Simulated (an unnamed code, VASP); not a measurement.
# One calculation of GaP, two programs

File INCAR:

```
SYSTEM = GaP
PREC = Accurate ; ENCUT = 520
EDIFF = 1E-6 ; ISMEAR = 0
SIGMA = 0.05 ; LREAL = .FALSE.
LASPH = .TRUE. ; NELM = 80
ALGO = Normal ; ISIF = 2
LWAVE = .FALSE. ; LCHARG = .TRUE.
GGA = PE ; LELF = .TRUE.
LVHAR = .TRUE. ; NBANDS = 16
```

The input KPOINTS:

```
Automatic mesh
0
G
  8 8 8
  0 0 0
```

Contents of POSCAR:

```
GaP
1.0
    0.0068131250      2.7252500000      2.7252500000
    2.7252500000      0.0068131250      2.7252500000
    2.7320631250      2.7320631250      0.0000000000
Ga P
1 1
Direct
    0.0000000000      0.0000000000      0.0000000000
    0.7500000000      0.7500000000      0.7500000000
```

Input for the unnamed code:

```yaml
crystal:
  lattice:
    - [0.006813125, 2.72525, 2.72525]
    - [2.72525, 0.006813125, 2.72525]
    - [2.732063125, 2.732063125, 0.0]
  atoms:
    - { symbol: Ga, position: [0.0, 0.0, 0.0] }
    - { symbol: P, position: [0.75, 0.75, 0.75] }
basis:
  ecutwfc: 420
kpoints:
  mp_grid: { grid: [8, 8, 8] }
hamiltonian:
  xc: pbe
scf:
  occupations: { method: gaussian, width: 0.05 }
output:
  forces: true
  stress: true
  eigenvalues: true
```

Change from the starting cell: strain +0.0050 x Voigt [0, 0, 0, 0, 0, 1], atoms carried along.

Alike in both runs: task single point; functional PBE; k mesh 8 × 8 × 8; occupations gaussian, width 0.05 eV; no spin polarisation.

```csv
,VASP,unnamed code
version,VASP 6.6.1,unnamed code
potentials or method,"VASP PAW PBE potentials, release 64 (Ga_d, P), cutoff 520 eV","scalar-relativistic, plane waves, PAW"
valence electrons in the cell,18,18
```

|  | VASP | unnamed code | unnamed code less VASP |
| --- | --- | --- | --- |
| gap on the k mesh at the Fermi level (eV) | 1.63 | 1.63 | +0.001 |
| least direct gap on the mesh (eV) | 1.82 | 1.82 | +0.002 |
| pressure (GPa) | 2.4 | 2.5 | +0.08 |
| traceless stress, the component that is largest in VASP (GPa) | -0.45 | -0.46 | -0.004 |
| rms of the force components (eV/Å) | 0.022 | 0.023 | +0.0004 |

Atom by atom the forces differ by 0.000 eV/Å (rms over components).

How long it took:

- unnamed code: 9.2 s of wall time on 1 thread of an Intel Xeon at 2.5 GHz (Skylake/Cascade Lake), started by `dft run input.yaml --threads 1 --pin off --max-ram 2560MiB --backend cpu --events-out ev --progress --plain --runs-dir out`.

Each time is that of a single run on a host shared with other jobs, which can slow it. A run may also have computed things that aren't shown. The unnamed code was a development build.
